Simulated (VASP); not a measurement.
# CoSi2 (P4/mmm) in VASP: further runs

The runs below take CoSi2 through single point, relaxation of cell and atoms, with PBE.

All numbers are computed with VASP 6.6.1; they aren't measurements. Logs are shortened: lines on timing, memory, paths and dates and some standing lists are left out, and cuts for length are marked.

## (1) The cell of the first run

Symmetry: P4/mmm, No. 123, tetragonal system. The conventional cell has a = 2.724 Å, b = 2.724 Å, c = 5.111 Å, α = 90.00°, β = 90.00°, γ = 90.00°. Co (site symmetry 4/mmm) has 8 Si at 2.38 Å and 4 Co at 2.72 Å within 3.1 Å. Within 3.1 Å of Si (site symmetry 4mm) lie 6 Si at 2.33 to 2.78 Å and 4 Co at 2.38 Å.

## (2) Single point, PBE, collinear spin, ferromagnetic start

Contents of INCAR:

```
SYSTEM = CoSi2
ALGO = Fast
EDIFF = 1E-7
ENCUT = 520
GGA = PE
ISIF = 2
ISMEAR = 0
ISPIN = 2
LASPH = .TRUE.
LCHARG = .FALSE.
LMAXMIX = 4
LORBIT = 11
LREAL = .FALSE.
LWAVE = .FALSE.
MAGMOM = 0.32 0 0
NBANDS = 20
NELM = 150
PREC = Accurate
SIGMA = 0.1
```

Contents of KPOINTS:

```
k-points
0
G
  8 8 4
  0 0 0
```

Contents of POSCAR:

```
CoSi2
1.0
    2.7241245028      0.0000000000      0.0000000000
    0.0000000000      2.7241245028      0.0000000000
    0.0000000000      0.0000000000      5.1113230955
Co Si
1 2
Direct
    0.0000000000      0.0000000000      0.0000000000
    0.5000000000      0.5000000000      0.2718573267
    0.5000000000      0.5000000000      0.7281426733
```

Potentials or basis: VASP PAW PBE potentials, release 64 (Co, Si).

The run is started by

```bash
$ cat potpaw_PBE.64/Co/POTCAR potpaw_PBE.64/Si/POTCAR > POTCAR
$ mpirun -np 1 vasp_std > vasp.out
```

OUTCAR:

```text
SYSTEM = CoSi2
   EDIFF = 1E-7
   ENCUT = 520
   GGA = PE
   ISIF = 2
   ISMEAR = 0
   ISPIN = 2
   LASPH = .TRUE.
   LORBIT = 11
   LREAL = .FALSE.
   NELM = 150
   PREC = Accurate

 ion  position               nearest neighbor table
   1  0.000  0.000  0.000-   2 2.38   3 2.38   2 2.38   3 2.38   2 2.38   3 2.38   2 2.38   3 2.38

   2  0.500  0.500  0.272-   3 2.33   1 2.38   1 2.38   1 2.38   1 2.38   3 2.78
   3  0.500  0.500  0.728-   2 2.33   1 2.38   1 2.38   1 2.38   1 2.38   2 2.78

  LATTYP: Found a simple tetragonal cell.
 ALAT       =     2.7241245028
 C/A-ratio  =     1.8763177271

  Lattice vectors:

 A1 = (   2.7241245028,   0.0000000000,   0.0000000000)
 A2 = (   0.0000000000,   2.7241245028,   0.0000000000)
 A3 = (   0.0000000000,   0.0000000000,   5.1113230955)

Analysis of symmetry for initial positions (statically):
=====================================================================
 Subroutine PRICEL returns:
 Original cell was already a primitive cell.

 Routine SETGRP: Setting up the symmetry group for a
 simple tetragonal supercell.

 Subroutine GETGRP returns: Found 16 space group operations
 (whereof 16 operations were pure point group operations)
 out of a pool of 16 trial point group operations.

The static configuration has the point symmetry D_4h.

Analysis of symmetry for dynamics (positions and initial velocities):
=====================================================================
 Subroutine PRICEL returns:
 Original cell was already a primitive cell.

 Routine SETGRP: Setting up the symmetry group for a
 simple tetragonal supercell.

 Subroutine GETGRP returns: Found 16 space group operations
 (whereof 16 operations were pure point group operations)
 out of a pool of 16 trial point group operations.

The dynamic configuration has the point symmetry D_4h.

Analysis of structural, dynamic, and magnetic symmetry:
=====================================================================
 Subroutine PRICEL returns:
 Original cell was already a primitive cell.

 Routine SETGRP: Setting up the symmetry group for a
 simple tetragonal supercell.

 Subroutine GETGRP returns: Found 16 space group operations
 (whereof 16 operations were pure point group operations)
 out of a pool of 16 trial point group operations.

The overall configuration has the point symmetry D_4h.

 Subroutine INISYM returns: Found 16 space group operations
 (whereof 16 operations are pure point group operations),
 and found     1 'primitive' translations

----------------------------------------------------------------------------------------

                                     Primitive cell

  volume of cell :      37.9304

  direct lattice vectors                    reciprocal lattice vectors
     2.724124503  0.000000000  0.000000000     0.367090417  0.000000000  0.000000000
     0.000000000  2.724124503  0.000000000     0.000000000  0.367090417  0.000000000
     0.000000000  0.000000000  5.111323096     0.000000000  0.000000000  0.195644060

  length of vectors
     2.724124503  2.724124503  5.111323096     0.367090417  0.367090417  0.195644060

  position of ions in fractional coordinates (direct lattice)
     0.000000000  0.000000000  0.000000000
     0.500000000  0.500000000  0.271857327
     0.500000000  0.500000000  0.728142673

  ion indices of the primitive-cell ions
   primitive index   ion index
                 1           1
                 2           2
                 3           3

----------------------------------------------------------------------------------------

 KPOINTS: k-points

Automatic generation of k-mesh.
 Grid dimensions read from file:
 generate k-points for:    8    8    4

 Generating k-lattice:

  Cartesian coordinates                     Fractional coordinates (reciprocal lattice)
     0.045886302  0.000000000  0.000000000     0.125000000  0.000000000  0.000000000
     0.000000000  0.045886302  0.000000000     0.000000000  0.125000000  0.000000000
     0.000000000  0.000000000  0.048911015     0.000000000  0.000000000  0.250000000

  Length of vectors
     0.045886302  0.045886302  0.048911015

  Shift w.r.t. Gamma in fractional coordinates (k-lattice)
     0.000000000  0.000000000  0.000000000

 Subroutine IBZKPT returns following result:
 ===========================================

 Found     45 irreducible k-points:

 Following reciprocal coordinates:
            Coordinates               Weight
  0.000000  0.000000  0.000000      1.000000
  0.125000  0.000000  0.000000      4.000000
  0.250000  0.000000  0.000000      4.000000
  0.375000  0.000000  0.000000      4.000000
  0.500000  0.000000  0.000000      2.000000
  0.125000  0.125000  0.000000      4.000000
[... 16 lines left out ...]
  0.375000  0.125000  0.250000     16.000000
  0.500000  0.125000  0.250000      8.000000
 [... further k-points ...]
   k-points           NKPTS =     45   k-points in BZ     NKDIM =     45   number of bands    NBANDS=     20
   number of dos      NEDOS =    301   number of ions     NIONS =      3
   total plane-waves  NPLWV =  16000
   dimension x,y,z NGX =    20 NGY =   20 NGZ =   40
   dimension x,y,z NGXF=    40 NGYF=   40 NGZF=   80
   ions per type =               1   2
   NGX,Y,Z   is equivalent  to a cutoff of  12.21, 12.21, 13.01 a.u.
   NGXF,Y,Z  is equivalent  to a cutoff of  24.41, 24.41, 26.02 a.u.
 SYSTEM =  CoSi2
   PREC   = accura    normal or accurate (medium, high low for compatibility)
   ISTART =      0    job   : 0-new  1-cont  2-samecut
   ICHARG =      2    charge: 1-file 2-atom 10-const
   ISPIN  =      2    spin polarized calculation?
   LNONCOLLINEAR =      F non collinear calculations
   LSORBIT =      F    spin-orbit coupling
   LASPH  =      T    aspherical Exc in radial PAW
   ENCUT  =  520.0 eV  38.22 Ry    6.18 a.u.   5.07  5.07  9.50*2*pi/ulx,y,z
   NELM   =    150;   NELMIN=  2; NELMDL= -5     # of ELM steps
   EDIFF  = 0.1E-06   stopping-criterion for ELM
   LREAL  =      F    real-space projection
   EDIFFG = 0.1E-05   stopping-criterion for IOM
   NSW    =      0    number of steps for IOM
   IBRION =     -1    ionic relax: 0-MD 1-quasi-New 2-CG
   NFREE  =      0    steps in history (QN), initial steepest desc. (CG)
   ISIF   =      2    stress and relaxation
   ISYM   =      2    0-nonsym 1-usesym 2-fastsym
   POTIM  = 0.5000    time-step for ionic-motion
   TEBEG  =    0.0;   TEEND  =   0.0 temperature during run
   PSTRESS=    0.0 pullay stress
   NELECT =      17.0000    total number of electrons
   NUPDOWN=      -1.0000    fix difference up-down
   EMIN   =  10.00;   EMAX   =-10.00  energy-range for DOS
   EFERMI =   0.00;   METHOD = LEGACY
   ISMEAR =     0;   SIGMA  =   0.10  broadening in eV -4-tet -1-fermi 0-gaus
   EFERMI_NEDOS =   21; number of points for ismear=-14 and -15
   IALGO  =     68    algorithm
   IMIX   =      4    mixing-type and parameters
     AMIX     =   0.40;   BMIX     =  1.00
     AMIX_MAG =   1.60;   BMIX_MAG =  1.00
  volume/ion in A,a.u.               =      12.64        85.32
  Fermi-wavevector in a.u.,A,eV,Ry     =   1.252839  2.367523 21.355793  1.569606
  Thomas-Fermi vector in A             =   2.386721
   LORBIT       =     11    0 simple, 1 ext, 2 COOP (PROOUT), +10 PAW based schemes
   GGA     = PE    functional components
   LHFCALC =     F    Hartree Fock is set to
   AEXX    =    0.0000 exact exchange contribution
   IVDW    =     0    specifies the selected vdW correction
   LEPSILON=     F    determine dielectric tensor
   LRPA    =     F    only Hartree local field effects (RPA)
 spin polarized calculation
 RMM-DIIS sequential band-by-band and
 Gauss-broadening in eV      SIGMA  =   0.10
  energy-cutoff  :      520.00
  volume of cell :       37.93
 maximum number of plane-waves:      1048
   NGX = 11   NGY = 11   NGZ = 19

 number of electron      17.0000012 magnetization       0.3829110

 Free energy of the ion-electron system (eV)
  ---------------------------------------------------
  ext. energy  EPLUGINS =         0.00000000
  ---------------------------------------------------
  free energy    TOTEN  =       -18.89947046 eV

  energy without entropy =      -18.88957041  energy(sigma->0) =      -18.89452044

 E-fermi :  10.9378     XC(G=0): -11.8726

 val. band max:       10.9364212652   @ k =   0.2500   0.0000   0.2500
 cond. band min:      10.9611655721   @ k =   0.5000   0.5000   0.5000
 fundamental gap:      0.0247443069
 Fermi energy:        10.9378028001

 spin component 1

 k-point     1 :       0.0000    0.0000    0.0000
  band No.  band energies     occupation
      1      -3.0069      1.00000
      2       1.8150      1.00000
      3       2.9695      1.00000
      4       7.0604      1.00000
      5       8.7751      1.00000
      6       8.7882      1.00000
[... 12 lines left out ...]
     19      24.5472      0.00000
     20      26.2230      0.00000

 k-point     2 :       0.1250    0.0000    0.0000
  band No.  band energies     occupation
      1      -2.7020      1.00000
      2       2.0372      1.00000
      3       3.2570      1.00000
      4       7.0330      1.00000
      5       8.6082      1.00000
      6       8.7430      1.00000
[... 12 lines left out ...]
     19      25.3973      0.00000
     20      26.9480      0.00000
[... 465 lines left out ...]
      3       4.9817      1.00000
      4       6.4785      1.00000
      5       6.9731      1.00000
      6       8.1735      1.00000
[... 12 lines left out ...]
     19      24.1430      0.00000
     20      26.5371      0.00000

 k-point    24 :       0.5000    0.1250    0.2500
  band No.  band energies     occupation
      1       1.3190      1.00000
      2       3.3498      1.00000
      3       3.5213      1.00000
      4       5.9227      1.00000
      5       7.0164      1.00000
      6       8.0542      1.00000
[... 12 lines left out ...]
     19      24.1939      0.00000
     20      27.2584      0.00000

 [... further k-points ...]

 spin component 2

 k-point     1 :       0.0000    0.0000    0.0000
  band No.  band energies     occupation
      1      -2.9840      1.00000
      2       1.8434      1.00000
      3       3.0058      1.00000
      4       7.5706      1.00000
      5       9.0188      1.00000
      6       9.0188      1.00000
[... 12 lines left out ...]
     19      24.5781      0.00000
     20      26.2562      0.00000

 k-point     2 :       0.1250    0.0000    0.0000
  band No.  band energies     occupation
      1      -2.6791      1.00000
      2       2.0673      1.00000
      3       3.2933      1.00000
      4       7.5084      1.00000
      5       8.8223      1.00000
      6       9.0259      1.00000
[... 12 lines left out ...]
     19      25.4337      0.00000
     20      27.0222      0.00000
[... 465 lines left out ...]
      3       5.0663      1.00000
      4       6.6120      1.00000
      5       7.0384      1.00000
      6       8.4974      1.00000
[... 12 lines left out ...]
     19      24.1854      0.00000
     20      26.5730      0.00000

 k-point    24 :       0.5000    0.1250    0.2500
  band No.  band energies     occupation
      1       1.3394      1.00000
      2       3.3920      1.00000
      3       3.5824      1.00000
      4       5.9898      1.00000
      5       7.1033      1.00000
      6       8.4066      1.00000
[... 12 lines left out ...]
     19      24.2209      0.00000
     20      27.2865      0.00000

 [... further k-points ...]

------------------------ aborting loop because EDIFF is reached ----------------------------------------

  FORCE on cell =-STRESS in cart. coord.  units (eV):
  Direction    XX          YY          ZZ          XY          YZ          ZX
  --------------------------------------------------------------------------------------
  -------------------------------------------------------------------------------------
  Total        0.0495458      0.0495458      0.0723537      0.0000000      0.0000000      0.0000000
  in kB        2.0928114      2.0928114      3.0562161      0.0000000      0.0000000      0.0000000
  external PRESSURE =       2.4139463 kB  Pullay stress =       0.0000000 kB

 VOLUME and BASIS-vectors are now :
 -----------------------------------------------------------------------------
  energy-cutoff  :      520.00
  volume of cell :       37.93
      direct lattice vectors                 reciprocal lattice vectors
     2.724124503  0.000000000  0.000000000     0.367090417  0.000000000  0.000000000
     0.000000000  2.724124503  0.000000000     0.000000000  0.367090417  0.000000000
     0.000000000  0.000000000  5.111323096     0.000000000  0.000000000  0.195644060

 POSITION                                       TOTAL-FORCE (eV/Angst)
 -----------------------------------------------------------------------------------
      0.00000      0.00000      0.00000         0.000000      0.000000      0.000000
      1.36206      1.36206      1.38955        -0.000000      0.000000      0.017424
      1.36206      1.36206      3.72177         0.000000     -0.000000     -0.017424
 -----------------------------------------------------------------------------------
    total drift:                               -0.000000      0.000000     -0.000000

  FREE ENERGIE OF THE ION-ELECTRON SYSTEM (eV)
  ---------------------------------------------------
  free  energy   TOTEN  =       -18.8994704638 eV

  energy  without entropy=      -18.8895704114  energy(sigma->0) =      -18.89452044

 total charge

# of ion       s       p       d       tot
------------------------------------------
    1        0.448   0.642   7.602   8.692
    2        0.729   0.877   0.000   1.606
    3        0.729   0.877   0.000   1.606
--------------------------------------------------
tot          1.906   2.395   7.602  11.903

 magnetization (x)

# of ion       s       p       d       tot
------------------------------------------
    1        0.004   0.005   0.337   0.347
    2        0.001   0.009   0.000   0.010
    3        0.001   0.009   0.000   0.010
--------------------------------------------------
tot          0.006   0.023   0.337   0.367
```

Wall time 2 min (1 thread of Oxide Virtual Turin-like, shared host); peak memory 0.15 GiB.

Results:

```
Free energy                                           : -18.8995 eV
Pressure                                              : 0.2 GPa
Largest force                                         : 0.017 eV/Å
Net moment                                            : 0.38 μB per cell
Site moments                                          : Co +0.35; Si +0.01 μB
Valence electrons inside the program's atomic spheres : Co 8.69; Si 1.61
```

Forces on the atoms (eV/Å):
```
Co   0.000  0.000  0.000
Si   0.000  0.000  0.017
Si   0.000  0.000 -0.017
```

## (3) Relaxation of cell and atoms, PBE, collinear spin, ferromagnetic start

This run uses another cell than the first one, of 12.10 Å³/atom.

Contents of INCAR:

```
PREC = Accurate
ENCUT = 600
EDIFF = 1E-7
ISMEAR = 0
SIGMA = 0.1
LREAL = False
LASPH = True
NELM = 150
ALGO = Normal
ISIF = 3
LWAVE = False
LCHARG = False
ISPIN = 2
MAGMOM = 0.32 0 0
LORBIT = 11
LMAXMIX = 4
GGA = PE
IBRION = 2
NSW = 80
EDIFFG = -0.05
```

Contents of KPOINTS:

```
regular mesh
0
Gamma
  8 8 4
```

Contents of POSCAR:

```
CoSi2
1.0
    2.6725603624      0.0000000000      0.0000000000
    0.0000000000      2.6725603624      0.0000000000
    0.0000000000      0.0000000000      5.0811665410
Co Si
1 2
Direct
    0.0000000000      0.0000000000      0.0000000000
    0.5000000000      0.5000000000      0.2724008515
    0.5000000000      0.5000000000      0.7275991485
```

Potentials or basis: VASP PAW PBE potentials, release 64 (Co, Si).

The run is started by

```bash
$ cat potpaw_PBE.64/Co/POTCAR potpaw_PBE.64/Si/POTCAR > POTCAR
$ mpirun -np 1 vasp_std > vasp.out
```

Wall time 5.7 min (1 thread of Oxide Virtual Turin-like, shared host); peak memory 0.17 GiB.

It converged, with:

- Free energy: -18.8890 eV
- Relaxed volume: 12.69 Å³/atom
- Relaxed cell: a = 2.731 Å, b = 2.731 Å, c = 5.105 Å, α = 90.00°, β = 90.00°, γ = 90.00°
- Space group after relaxing (to 0.1 Å): P4/mmm (No. 123)
- Energy gained by relaxing: 11.1 meV/atom
- Ionic steps: 6
- Pressure after relaxing: -0.3 GPa
- Largest force after relaxing: 0.022 eV/Å
- Net moment: 0.00 μB per cell
- Valence electrons inside the program's atomic spheres: Co 8.70; Si 1.60

Forces in eV/Å, atoms in the order of the input:
```
Co   0.000  0.000  0.000
Si   0.000  0.000  0.022
Si   0.000  0.000 -0.022
```

Stress tensor (GPa, compression positive):
```
-0.13  0.00  0.00
 0.00 -0.13  0.00
 0.00  0.00 -0.56
```

The path:
```tsv
step	energy change (eV)	largest force (eV/Å)	pressure (GPa)	volume (Å³)
1	0.0000	0.2548	8.45	36.29
2	0.0237	0.5404	-7.56	39.75
3	-0.0284	0.1505	0.65	37.67
4	-0.0286	0.1788	0.07	37.80
5	-0.0323	0.0794	-0.13	37.94
6	-0.0334	0.0216	-0.27	38.07
```

Final structure:
```cif
data_structure
_symmetry_space_group_name_H-M 'P 1'
_symmetry_Int_Tables_number 1
_cell_length_a 2.7307
_cell_length_b 2.7307
_cell_length_c 5.1049
_cell_angle_alpha 90.000
_cell_angle_beta 90.000
_cell_angle_gamma 90.000
_cell_volume 38.07
loop_
_atom_site_label
_atom_site_type_symbol
_atom_site_fract_x
_atom_site_fract_y
_atom_site_fract_z
_atom_site_occupancy
Co1 Co 0.00000 0.00000 0.00000 1
Si1 Si 0.50000 0.50000 0.27070 1
Si2 Si 0.50000 0.50000 0.72930 1
```

Levels at points of the mesh, in eV from the Fermi level:
Spin up:
```csv
k point,band 4,band 5,band 6,band 7,band 8,band 9,band 10,band 11,band 12
"(0.00, 0.00, 0.00)",-3.49,-1.93,-1.93,-1.89,-1.17,4.04,4.04,6.81,6.86
"(0.50, 0.00, 0.00)",-4.56,-3.71,-3.18,-2.36,-1.59,-0.45,0.84,1.86,7.82
"(0.50, 0.50, 0.00)",-4.53,-4.53,-3.49,-2.44,-0.41,0.16,1.91,2.82,2.82
"(0.00, 0.00, 0.50)",-3.47,-2.23,-1.97,-1.97,-1.17,2.07,5.14,5.14,6.16
"(0.50, 0.00, 0.50)",-6.11,-3.19,-2.55,-2.36,-1.60,-0.09,2.41,4.16,5.02
"(0.50, 0.50, 0.50)",-4.87,-3.46,-3.46,-2.07,-0.41,0.07,0.07,1.15,1.99
```
Spin down:
| k point | band 4 | band 5 | band 6 | band 7 | band 8 | band 9 | band 10 | band 11 | band 12 |
| --- | --- | --- | --- | --- | --- | --- | --- | --- | --- |
| (0.00, 0.00, 0.00) | -3.49 | -1.93 | -1.93 | -1.89 | -1.17 | 4.04 | 4.04 | 6.81 | 6.86 |
| (0.50, 0.00, 0.00) | -4.56 | -3.71 | -3.18 | -2.36 | -1.59 | -0.45 | 0.84 | 1.86 | 7.82 |
| (0.50, 0.50, 0.00) | -4.53 | -4.53 | -3.49 | -2.44 | -0.41 | 0.16 | 1.91 | 2.82 | 2.82 |
| (0.00, 0.00, 0.50) | -3.47 | -2.23 | -1.97 | -1.97 | -1.17 | 2.07 | 5.14 | 5.14 | 6.16 |
| (0.50, 0.00, 0.50) | -6.11 | -3.19 | -2.55 | -2.36 | -1.60 | -0.09 | 2.41 | 4.16 | 5.02 |
| (0.50, 0.50, 0.50) | -4.87 | -3.46 | -3.46 | -2.07 | -0.41 | 0.07 | 0.07 | 1.15 | 1.99 |

Caveat: the relaxation stopped at a loose force limit of 0.05 eV/Å, so its end isn't a converged minimum. PBE usually gives volumes a little too large and moduli too small.

(Continued in part 2 of 2.)
